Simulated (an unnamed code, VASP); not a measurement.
# One calculation of GaP, two programs

```
CELL_PARAMETERS angstrom
3.86904 0.00000 0.00000
-1.93452 3.35069 0.00000
0.00000 0.00000 24.60000
ATOMIC_POSITIONS crystal
Ga 0.33333 0.66667 0.32780
P 0.66667 0.33333 0.33887
```

Alike in both runs: task single point; functional r2SCANh; k mesh 6 × 6 × 1; no spin polarisation.

```csv
,VASP,unnamed code
version,VASP 6.6.1,unnamed code
potentials or method,"VASP PAW PBE potentials, release 64 (Ga_d, P)","plane waves, PAW"
plane-wave cutoff (eV),440,500
occupations,"gaussian, width 0.01 eV",fixed
valence electrons in the cell,18,18
```

|  | VASP | unnamed code | unnamed code less VASP |
| --- | --- | --- | --- |
| gap on the k mesh at the Fermi level (eV) | 2.75 | 2.76 | +0.011 |
| rms of the force components (eV/Å) | 0.015 | 0.018 | +0.0036 |

VASP's potentials were made for PBE, not for r2SCANh. Atom by atom the forces differ by 0.004 eV/Å (rms over components). The unnamed code's warnings: stress exchange threshold loose, stress scf threshold loose, xc potential rough in thin density.

Time and hardware:

- unnamed code: 22 s of wall time on 1 NVIDIA H100 GPU, with 2 threads of an AMD EPYC 7R13 (Zen 3).

Each run was timed once on a shared host, so it is rough. A run may also have computed things that aren't shown. The unnamed code was a development build.
